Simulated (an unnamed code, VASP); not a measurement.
One calculation of AlP, two programs

The input INCAR:

```
PREC     = Accurate       # precision mode
ENCUT    = 500            # plane-wave cutoff, eV
EDIFF    = 1E-6           # SCF threshold, eV
ISMEAR   = -1             # smearing method
SIGMA    = 0.03           # smearing width, eV
LREAL    = F              # projectors in reciprocal space
LASPH    = T              # aspherical terms in the spheres
NELM     = 120            # most SCF steps
ALGO     = Normal         # electronic algorithm
ISIF     = 2              # what is computed and relaxed
LWAVE    = F              # write WAVECAR
LCHARG   = F              # write CHGCAR
GGA      = PE             # functional
NBANDS   = 11             # bands
GGA_COMPAT= F
```

KPOINTS

```
regular mesh
0
Gamma
  12 12 12
```

File POSCAR:

```
AlP
1.0
    0.0000000000      2.7480258149      2.7480258149
    2.7480258149      0.0000000000      2.7480258149
    2.7480258149      2.7480258149      0.0000000000
Al P
1 1
Direct
    0.0000000000      0.0000000000      0.0000000000
    0.7500000000      0.7500000000      0.7500000000
```

Input for the unnamed code:

```yaml
crystal:
  lattice:
    - [0.0, 2.7480258149, 2.7480258149]
    - [2.7480258149, 0.0, 2.7480258149]
    - [2.7480258149, 2.7480258149, 0.0]
  atoms:
    - { symbol: Al, position: [0.0, 0.0, 0.0] }
    - { symbol: P, position: [0.75, 0.75, 0.75] }
kpoints:
  mp_grid: { grid: [12, 12, 12] }
scf:
  occupations: { method: fermi_dirac, width: 0.03 }
hamiltonian:
  xc: pbe
  pseudopotentials: { kind: all_electron, lapw: { basis_error: 0.0005 } }
output:
  forces: true
  stress: true
  eigenvalues: true
```

Change from the starting cell: volume scaled by 1.025.

Alike in both runs: task single point; functional PBE; k mesh 12 × 12 × 12; occupations fermi-dirac, width 0.03 eV; no spin polarisation.

|  | VASP | unnamed code |
| --- | --- | --- |
| version | VASP 6.6.1 | unnamed code |
| potentials or method | VASP PAW PBE potentials, release 64 (Al, P), cutoff 500 eV | all-electron LAPW, scalar-relativistic |

|  | VASP | unnamed code | unnamed code less VASP |
| --- | --- | --- | --- |
| gap on the k mesh at the Fermi level (eV) | 1.62 | 1.62 | +0.001 |
| pressure (GPa) | 0.4 | 0.5 | +0.05 |

The unnamed code ran all-electron here, and VASP with PAW potentials.
